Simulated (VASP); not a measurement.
Input of a VASP 6.6.1 run:

The input INCAR:

```
PREC     = Accurate       # precision mode
ENCUT    = 500            # plane-wave cutoff, eV
EDIFF    = 1E-7           # SCF threshold, eV
ISMEAR   = 0              # smearing method
SIGMA    = 0.02           # smearing width, eV
LREAL    = F              # projectors in reciprocal space
LASPH    = T              # aspherical terms in the spheres
NELM     = 120            # most SCF steps
ALGO     = Normal         # electronic algorithm
ISIF     = 3              # what is computed and relaxed
LWAVE    = F              # write WAVECAR
LCHARG   = F              # write CHGCAR
IBRION   = 2              # ionic algorithm
NSW      = 100            # ionic steps
EDIFFG   = -0.005         # ionic threshold
GGA_COMPAT= F            
NELMIN   = 4
```

KPOINTS

```
regular mesh
0
Gamma
  6 6 6
```

Contents of POSCAR:

```
HBr
1.0
    2.9349670110     -2.4981507433      0.0000000000
    2.9349670110      2.4981507433      0.0000000000
    0.0000000000      0.0000000000      5.0599432294
H Br
2 2
Direct
    0.9647567166      0.0352432834      0.8035841167
    0.0352432834      0.9647567166      0.3035841167
    0.7519430048      0.2480569952      0.0174158833
    0.2480569952      0.7519430048      0.5174158833
```

Potentials or basis: VASP PAW LDA potentials, release 64 (H, Br).

The run is started by

```console
$ cat potpaw_LDA.64/H/POTCAR potpaw_LDA.64/Br/POTCAR > POTCAR
$ mpirun -np 1 vasp_std > vasp.out
```

What does it give for the band gap on the k mesh?

4.27 eV (least direct gap 4.40 eV).

Predict the space group after relaxing (to 0.1 Å).

Cmc2_1 (No. 36).

What does it give for the relaxed cell?

a = 3.877 Å, b = 3.877 Å, c = 5.030 Å, α = 90.00°, β = 90.00°, γ = 79.98°.

Estimate the relaxed volume.

18.61 Å³/atom.

Forces in eV/Å, atoms in the order of the input:
```
H    0.000  0.000  0.002
H    0.000  0.000  0.002
Br   0.000  0.001 -0.002
Br   0.000 -0.001 -0.002
```

A k mesh can miss the band edges. As with any semilocal functional, this LDA gap is likely too small.

The LDA cell relaxation behind this (4 atoms in its input) took 2.9 min (wall time) on one MPI rank of Intel Xeon 8481C. The host was shared with other jobs, which can slow a run.
